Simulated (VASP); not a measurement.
Write the native input for VASP 6.6.1 that does the following.

- Task: single point
- Functional: PBE
- Dispersion: D3(BJ)
- Potentials or basis: VASP PAW PBE potentials, release 64 (C)
- Cutoff: 600 eV
- k mesh: 18 × 18 × 18
- Occupations: gaussian, width 0.02 eV
- Spin: no spin polarisation
- Dipole correction: no
- Further INCAR settings: ALGO = Normal; EDIFF = 1e-06; NBANDS = 11

The structure of C lies in POSCAR:

```
C
1.0
    0.0000000000      1.7680804303      1.7680804303
    1.7680804303      0.0000000000      1.7680804303
    1.7680804303      1.7680804303      0.0000000000
C
2
Direct
    0.0000000000      0.0000000000      0.0000000000
    0.2500000000      0.2500000000      0.2500000000
```

These files were run (other wordings do the same):

INCAR

```
  ALGO = Normal
  EDIFF = 1E-6
  ENCUT = 600
  GGA = PE
  GGA_COMPAT = False
  ISIF = 2
  ISMEAR = 0
  IVDW = 12
  LASPH = True
  LCHARG = False
  LREAL = False
  LWAVE = False
  NBANDS = 11
  NELM = 120
  PREC = Accurate
  SIGMA = 0.02
```

KPOINTS

```
k-points
0
Gamma
  18 18 18
```

Potentials or basis: VASP PAW PBE potentials, release 64 (C).

Launch:

```console
$ cat potpaw_PBE.64/C/POTCAR > POTCAR
$ mpirun -np 1 vasp_std > vasp.out
```

Results of the run:

```yaml
Pressure: 8.1 GPa
Band_gap_on_the_k_mesh: 4.20 eV (least direct gap 5.66 eV)
Dispersion_energy_per_atom: -0.196 eV
```

Caveat: the cell stands under pressure.

It took 28 s on 1 thread of Intel Xeon 8481C, on a shared host, peak memory 0.15 GiB.
